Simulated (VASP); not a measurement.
## B7I: single point with PBE

Crystal: B7I.

```
B I
1.0
     0.00000    3.39710    3.39710
     3.39710    0.00000    3.39710
     3.39710    3.39710    0.00000
B I
7 1
Direct
  0.00000 0.00000 0.00000
  0.00000 0.50000 0.00000
  0.50000 0.00000 0.00000
  0.00000 0.50000 0.50000
  0.50000 0.00000 0.50000
  0.00000 0.00000 0.50000
  0.50000 0.50000 0.00000
  0.50000 0.50000 0.50000
```

The cell was generated, and may not be a known phase.

```yaml
Program: VASP 6.6.1
Task: single point
Functional: PBE
Potentials_or_basis: VASP PAW PBE potentials, release 64 (B, I)
Cutoff: 500 eV
k_mesh: 4 × 4 × 4
Occupations: gaussian, width 0.1 eV
Spin: no spin polarisation
Dipole_correction: no
Further_INCAR_settings: ALGO = Normal; EDIFF = 1e-06; NBANDS = 24
```

```yaml
Pressure: -0.2 GPa
Band_gap_on_the_k_mesh: zero (bands 14 and 15 overlap by 2.70 eV)
```

Levels at points of the mesh, in eV from the Fermi level:
```csv
k point,band 12,band 13,band 14,band 15,band 16,band 17
"(0.00, 0.00, 0.00)",-5.37,-2.82,-2.82,-2.67,2.63,2.63
"(0.50, 0.00, 0.00)",-2.64,-2.52,-2.52,1.78,2.23,2.39
"(0.50, 0.50, 0.00)",-1.83,-0.88,-0.86,0.12,0.12,0.62
```

It used 26 s of CPU time on 1 thread of Intel Xeon 8481C, on a shared host.

Caveat: the k points lie up to 0.40 Å⁻¹ apart, too coarse for converged energies and pressures of a metal; spin-orbit coupling is left out, which moves the levels of the heavy elements.
